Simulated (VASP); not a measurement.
Write the native input for VASP 6.6.1 that does the following.

```
Task                   : single point
Functional             : PBE
Potentials or basis    : VASP PAW PBE potentials, release 64 (Ga_d, Sb)
Cutoff                 : 520 eV
k mesh                 : 16 × 16 × 16
Occupations            : gaussian, width 0.15 eV
Spin                   : no spin polarisation
Dipole correction      : no
Further INCAR settings : ALGO = Normal; EDIFF = 1e-07; NBANDS = 16
```

The structure of GaSb lies in POSCAR:

```
GaSb
1.0
   -2.7659365100      2.7659365100      1.5021000000
    2.7659365100     -2.7659365100      1.5021000000
    2.7659365100      2.7659365100     -1.5021000000
Ga Sb
1 1
Direct
    0.2500000000      0.7500000000      0.5000000000
    0.0000000000      0.0000000000      0.0000000000
```

One way to write it, as run:

INCAR

```
  PREC = Accurate
  ENCUT = 520
  EDIFF = 1E-7
  ISMEAR = 0
  SIGMA = 0.15
  LREAL = False
  LASPH = True
  NELM = 100
  ALGO = Normal
  ISIF = 2
  LWAVE = False
  LCHARG = False
  GGA = PE
  NBANDS = 16
```

KPOINTS

```
Automatic mesh
0
Gamma
  16 16 16
```

Potentials or basis: VASP PAW PBE potentials, release 64 (Ga_d, Sb).

The run is started by

```bash
$ cat potpaw_PBE.64/Ga_d/POTCAR potpaw_PBE.64/Sb/POTCAR > POTCAR
$ mpirun -np 1 vasp_std > vasp.out
```

Results of the run:

| Item | Value |
| --- | --- |
| Pressure | 3.0 GPa |
| Band gap on the k mesh | zero (bands 9 and 10 overlap by 4.56 eV) |

Caveat: the cell stands under pressure; spin-orbit coupling is left out, which moves the levels of the heavy elements.

Wall time 82 s on 1 thread of Intel(R) Xeon(R) 6975P-C (Granite Rapids), with other jobs on the host, peak memory 0.39 GiB.
